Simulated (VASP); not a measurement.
Wanted: the native input for a VASP 6.6.1 run.

* Task: relaxation of cell and atoms
* Functional: PBE
* Potentials or basis: VASP PAW PBE potentials, release 64 (Mg, Be, S)
* Cutoff: 600 eV
* k mesh: 4 × 4 × 4
* Occupations: gaussian, width 0.1 eV
* Spin: no spin polarisation
* Dipole correction: no
* Further INCAR settings: ALGO = Normal; EDIFF = 1e-07; IBRION = 2; EDIFFG = -0.04; NSW = 90; ISIF = 3

The structure of MgBe3S lies in POSCAR:

```
MgBe3S
1.0
    4.1360546700      0.0000000000      0.0000000000
    0.0000000000      4.1360546700      0.0000000000
    0.0000000000      0.0000000000      4.1360546700
Mg Be S
1 3 1
Direct
    0.0000000000      0.0000000000      0.0000000000
    0.0000000000      0.5000000000      0.5000000000
    0.5000000000      0.0000000000      0.5000000000
    0.5000000000      0.5000000000      0.0000000000
    0.5000000000      0.5000000000      0.5000000000
```

The cell was generated, and may not be a known phase.

The input as run:

INCAR

```
PREC     = Accurate       # precision mode
ENCUT    = 600            # plane-wave cutoff, eV
EDIFF    = 1E-7           # SCF threshold, eV
ISMEAR   = 0              # smearing method
SIGMA    = 0.1            # smearing width, eV
LREAL    = F              # projectors in reciprocal space
LASPH    = T              # aspherical terms in the spheres
NELM     = 120            # most SCF steps
ALGO     = Normal         # electronic algorithm
ISIF     = 3              # what is computed and relaxed
LWAVE    = F              # write WAVECAR
LCHARG   = F              # write CHGCAR
GGA      = PE             # functional
IBRION   = 2              # ionic algorithm
NSW      = 90             # ionic steps
EDIFFG   = -0.04          # ionic threshold
GGA_COMPAT= F            
NELMIN   = 4
```

KPOINTS

```
regular mesh
0
Gamma
  4 4 4
```

Potentials or basis: VASP PAW PBE potentials, release 64 (Mg, Be, S).

The run is started by

```sh
$ cat potpaw_PBE.64/Mg/POTCAR potpaw_PBE.64/Be/POTCAR potpaw_PBE.64/S/POTCAR > POTCAR
$ mpirun -np 1 vasp_std > vasp.out
```

Results of the run:

```yaml
Relaxed_volume: 14.83 Å³/atom
Relaxed_cell: a = 4.201 Å, b = 4.201 Å, c = 4.201 Å, α = 90.00°, β = 90.00°, γ = 90.00°
Space_group_after_relaxing_to_0.1_Å: Pm-3m (No. 221)
Energy_gained_by_relaxing: 5.6 meV/atom
Ionic_steps: 3
Pressure_after_relaxing: 0.0 GPa
Band_gap_on_the_k_mesh: zero (bands 7 and 8 overlap by 0.54 eV)
```

Caveat: the k points lie up to 0.37 Å⁻¹ apart in the final cell, too coarse for converged energies and pressures of a metal; semilocal functionals underestimate gaps, and a narrow one can read as zero.

It took 25 s on 1 thread of Intel(R) Xeon(R) Processor (Emerald Rapids), with other jobs on the host, peak memory 0.21 GiB.
